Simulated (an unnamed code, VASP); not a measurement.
Two plane-wave programs on TiH5

```
CELL_PARAMETERS angstrom
-1.85733 1.85733 2.32848
1.85733 -1.85733 2.32848
1.85733 1.85733 -2.32848
ATOMIC_POSITIONS crystal
Ti 0.50000 0.50000 0.00000
H 0.75000 0.25000 0.50000
H 0.25000 0.75000 0.50000
H 0.50000 0.00000 0.50000
H 0.00000 0.50000 0.50000
H 0.00000 0.00000 0.00000
```

Alike in both runs: functional PBE; k mesh 6 × 6 × 6; occupations gaussian, width 0.1 eV; no spin polarisation.

The unnamed code relaxed the structure, and its values are those at the end. VASP's run is a single point on that final structure, the one shown.

```csv
,VASP,unnamed code
version,VASP 6.6.1,unnamed code
potentials or method,"VASP PAW PBE potentials, release 64 (Ti_sv, H)","scalar-relativistic, plane waves, PAW"
plane-wave cutoff (eV),520,420
valence electrons in the cell,17,17
```

```tsv
	VASP	unnamed code	unnamed code less VASP
gap on the k mesh at the Fermi level (eV)	none	none	-
pressure (GPa)	-0.2	0.0	+0.19
```

A gap of «none» marks a metal or a gap that the smearing closes. With one functional, cell and mesh, what is left measures potentials, basis and numerics.

The k mesh is coarse, so the values compare programs but aren't converged.

Cost of the runs:

- unnamed code: 10 s of wall time on 1 thread of an Arm Neoverse V1, started by `dft run input.yaml --threads 1 --pin off --max-ram 2560MiB --backend cpu --events-out ev --progress --plain --runs-dir out`.

Each run was timed once on a shared host, so it is rough. The unnamed code's time covers its whole relaxation, of 8 steps. The unnamed code was a development build.
